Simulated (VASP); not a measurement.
Crystal: Al2Cu.

```
Al Cu
1.0
     4.10518    0.00000    0.00000
     0.00000    4.10518    0.00000
     0.00000    0.00000    2.89131
Al Cu
2 1
Direct
  0.50000 0.00000 0.50000
  0.00000 0.50000 0.50000
  0.00000 0.00000 0.00000
```

```yaml
Program: VASP 6.6.1
Task: relaxation of cell and atoms
Functional: LDA
Potentials_or_basis: VASP PAW LDA potentials, release 64 (Al, Cu)
Cutoff: 600 eV
k_mesh: 10 × 10 × 14
Occupations: gaussian, width 0.1 eV
Spin: no spin polarisation
```

At the start: pressure -4.8 GPa; volume 16.24 Å³/atom.

Where does the relaxation end?

Over 8 steps the energy falls by 13.4 meV/atom and the volume is 15.42 Å³/atom (-5.0 %); space group P4/mmm (No. 123, to 0.1 Å) before and after.

Step by step:
```
step  energy change (eV)  largest force (eV/Å)  pressure (GPa)  volume (Å³)
   1              0.0000                0.0000           -4.78        48.73
   2             -0.0349                0.0000            2.18        45.38
   3             -0.0400                0.0000           -0.05        46.23
   4             -0.0400                0.0000            0.25        46.18
   5             -0.0402                0.0000           -0.15        46.33
   6             -0.0402                0.0000           -0.28        46.31
   7             -0.0402                0.0000           -0.24        46.28
   8             -0.0403                0.0000            0.03        46.27
```

Final structure:
```
Al Cu
1.0
     4.04543    0.00000    0.00000
     0.00000    4.04543    0.00000
     0.00000    0.00000    2.82705
Al Cu
2 1
Direct
  0.50000 0.00000 0.50000
  0.00000 0.50000 0.50000
  0.00000 0.00000 0.00000
```

Caveat: the highest band is partly filled, so the run has too few bands.

Cost: the LDA cell relaxation behind this (3 atoms in its input) needed 11 min (wall time) on one MPI rank of Intel Xeon Platinum 8259CL (Skylake/Cascade Lake). Command: `mpirun -np 1 vasp_std > vasp.out`. The host was shared, so the time is rough.
